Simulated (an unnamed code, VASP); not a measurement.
## AlN in VASP and in the unnamed code

INCAR

```
SYSTEM = AlN
ALGO = Normal ; DIPOL = 0.5 0.5 0.374
EDIFF = 1E-6 ; ENCUT = 520
GGA = PE ; GGA_COMPAT = .False.
IDIPOL = 3 ; ISIF = 2
ISMEAR = 0 ; IVDW = 12
LASPH = .True. ; LCHARG = .False.
LDIPOL = .True. ; LREAL = .False.
LWAVE = .False. ; NBANDS = 16
NELM = 120 ; NELMDL = -8
PREC = Accurate ; SIGMA = 0.05
```

The input KPOINTS:

```
k-points
0
Gamma
  9 9 1
  0 0 0
```

POSCAR

```
AlN
1.0
    3.1214342214      0.0000000000      0.0000000000
   -1.5607171107      2.7032413320      0.0000000000
    0.0000000000      0.0000000000     17.5000000000
Al N
2 2
Direct
    0.3333333333      0.6666666667      0.2571428571
    0.8333333333      1.0000000000      0.4914285714
    0.6666666667      0.3333333333      0.2571428571
    0.5000000000      1.3333333333      0.4914285714
```

Input for the unnamed code:

```yaml
crystal:
  lattice:
    - [3.1214342214, 0.0, 0.0]
    - [-1.5607171107, 2.703241332, 0.0]
    - [0.0, 0.0, 17.5]
  atoms:
    - { symbol: Al, position: [0.3333333333, 0.6666666667, 0.2571428571] }
    - { symbol: "N", position: [0.6666666667, 0.3333333333, 0.2571428571] }
    - { symbol: Al, position: [0.8333333333, 1.0, 0.4914285714] }
    - { symbol: "N", position: [0.5, 1.3333333333, 0.4914285714] }
basis:
  ecutwfc: 420
kpoints:
  mp_grid: { grid: [9, 9, 1] }
hamiltonian:
  xc: pbe
  dispersion: d3bj
scf:
  occupations: { method: gaussian, width: 0.05 }
output:
  forces: true
  eigenvalues: true
efield:
  axis: 3
  dipole_correction: true
  ramp_width: 0.04
```

Alike in both runs: task single point; functional PBE; dispersion D3(BJ); k mesh 9 × 9 × 1; occupations gaussian, width 0.05 eV; no spin polarisation.

|  | VASP | unnamed code |
| --- | --- | --- |
| version | VASP 6.6.1 | unnamed code |
| potentials or method | VASP PAW PBE potentials, release 64 (Al, N) | scalar-relativistic, plane waves, PAW |
| plane-wave cutoff (eV) | 520 | 420 |
| valence electrons in the cell | 16 | 16 |

```tsv
	VASP	unnamed code	unnamed code less VASP
gap on the k mesh at the Fermi level (eV)	2.41	2.41	+0.001
least direct gap on the mesh (eV)	3.23	3.23	0.000
rms of the force components (eV/Å)	0.036	0.036	-0.0001
```

Run times:

|  | VASP | unnamed code |
| --- | --- | --- |
| wall time | not given | 2.2 s |
| run on | 1 core | 4 threads |
| processor | Intel Xeon 8259CL | Arm Neoverse V1 |
| launch command | `mpirun -np 1 vasp_std > vasp.out` | `dft run input.yaml --threads 4 --pin off --max-ram 12288MiB --backend cpu --events-out ev --progress --plain --runs-dir out` |

Each run was timed once on a shared host, so it is rough. A run may also have computed things that aren't shown. The unnamed code was a development build.
